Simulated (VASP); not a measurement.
Wanted: the native input for a VASP 6.6.1 run.

| Item | Value |
| --- | --- |
| Task | single point |
| Functional | PBEsol |
| Potentials or basis | VASP PAW PBE potentials, release 64 (Al, Zn, As) |
| Cutoff | 400 eV |
| k mesh | 1 × 1 × 1, shifted |
| Occupations | fermi-dirac, width 0.05 eV |
| Spin | no spin polarisation |
| Dipole correction | no |
| Further INCAR settings | LREAL = Auto; ALGO = Normal; EDIFF = 1e-06; NBANDS = 175; ISYM = 0 |

The structure of Al15ZnAs16 (a cell with a defect) lies in POSCAR:

```
Al15ZnAs16
1.0
   11.3481970000      0.0000000000      0.0000000000
    0.0000000000     11.3481970000      0.0000000000
    0.0000000000      0.0000000000     11.3481970000
Al Zn As
30 2 32
Direct
    0.0011950000      0.0011200000      0.0011080000
    0.0007570000      0.0006030000      0.5003700000
    0.0007070000      0.5014270000      0.9979320000
    0.0005870000      0.4995920000      0.4997090000
    0.5013730000      0.0006330000      0.9980470000
    0.4996090000      0.0003100000      0.4999480000
    0.4988730000      0.4989270000      0.0025570000
    0.2504320000      0.2503460000      0.5007460000
    0.2502370000      0.7502170000      0.9999200000
    0.2516960000      0.7501050000      0.4984850000
    0.7501080000      0.2502950000      0.9998770000
    0.7504000000      0.2517430000      0.4985390000
    0.7500610000      0.7497220000      0.0008150000
    0.7491690000      0.7491320000      0.5023030000
    0.2505520000      0.0019960000      0.2488260000
    0.2517910000      0.0012850000      0.7505480000
    0.2527910000      0.5008800000      0.2497400000
    0.2504510000      0.4998860000      0.7500100000
    0.7500830000      0.0006470000      0.2498620000
    0.7507230000      0.0002130000      0.7501680000
    0.7490940000      0.4992750000      0.2514730000
    0.7492250000      0.5019970000      0.7489140000
    0.0020680000      0.2506960000      0.2488520000
    0.0012200000      0.2521110000      0.7505660000
    0.0008160000      0.7498820000      0.2499970000
    0.0000280000      0.7509620000      0.7501260000
    0.5007390000      0.2528590000      0.2496150000
    0.4995390000      0.2505150000      0.7503510000
    0.4992850000      0.7488430000      0.2516770000
    0.5020500000      0.7490980000      0.7491440000
    0.5013940000      0.5010100000      0.4990520000
    0.2523650000      0.2529010000      0.0002950000
    0.1257040000      0.1257750000      0.1237130000
    0.1248000000      0.1249840000      0.6257070000
    0.1250300000      0.6243940000      0.1247450000
    0.1246190000      0.6255820000      0.6249440000
    0.6244880000      0.1249070000      0.1250300000
    0.6254440000      0.1248540000      0.6249890000
    0.6248860000      0.6247660000      0.1260050000
    0.6229990000      0.6228690000      0.6240390000
    0.3739670000      0.3742540000      0.1254290000
    0.3744340000      0.3743130000      0.6251250000
    0.3754890000      0.8750760000      0.1250640000
    0.3749480000      0.8742100000      0.6254330000
    0.8753180000      0.3752520000      0.1248290000
    0.8745520000      0.3751990000      0.6251210000
    0.8749730000      0.8745290000      0.1256450000
    0.8752470000      0.8753840000      0.6246220000
    0.3756040000      0.1256860000      0.3747090000
    0.3731730000      0.1250790000      0.8773270000
    0.3744370000      0.6235740000      0.3768950000
    0.3753910000      0.6245950000      0.8754820000
    0.8758770000      0.1248150000      0.3748250000
    0.8756020000      0.1252690000      0.8751540000
    0.8745590000      0.6248500000      0.3756720000
    0.8744720000      0.6255650000      0.8749300000
    0.1258990000      0.3753730000      0.3748370000
    0.1253450000      0.3733280000      0.8770870000
    0.1248200000      0.8756710000      0.3748390000
    0.1251890000      0.8754520000      0.8751000000
    0.6239970000      0.3742230000      0.3766950000
    0.6246840000      0.3754900000      0.8754110000
    0.6249790000      0.8744930000      0.3755870000
    0.6259180000      0.8742170000      0.8751180000
```

The input as run:

INCAR

```
SYSTEM = Al15ZnAs16
PREC = Accurate ; ENCUT = 400
EDIFF = 1E-6 ; ISMEAR = -1
SIGMA = 0.05 ; LREAL = Auto
LASPH = .TRUE. ; NELM = 120
ALGO = Normal ; ISIF = 2
LWAVE = .FALSE. ; LCHARG = .FALSE.
GGA = PS ; NBANDS = 175
ISYM = 0 ; GGA_COMPAT = .FALSE.
```

KPOINTS

```
Automatic mesh
0
Gamma
  1 1 1
  0.25 0.25 0.25
```

Potentials or basis: VASP PAW PBE potentials, release 64 (Al, Zn, As).

Command:

```console
$ cat potpaw_PBE.64/Al/POTCAR potpaw_PBE.64/Zn/POTCAR potpaw_PBE.64/As/POTCAR > POTCAR
$ mpirun -np 1 vasp_std > vasp.out
```

Results of the run:

| Quantity | Value |
| --- | --- |
| Pressure | 0.2 GPa |
| Largest force | 0.204 eV/Å |
| Band gap on the k mesh | zero (filled and empty bands touch) |

Caveat: the PAW data sets were made with another functional, which shifts forces and pressure a little.

Run time: 18 min on 1 thread of Intel(R) Xeon(R) Platinum 8259CL CPU @ 2.50GHz (Skylake/Cascade Lake) (shared host), peak memory 1.2 GiB.
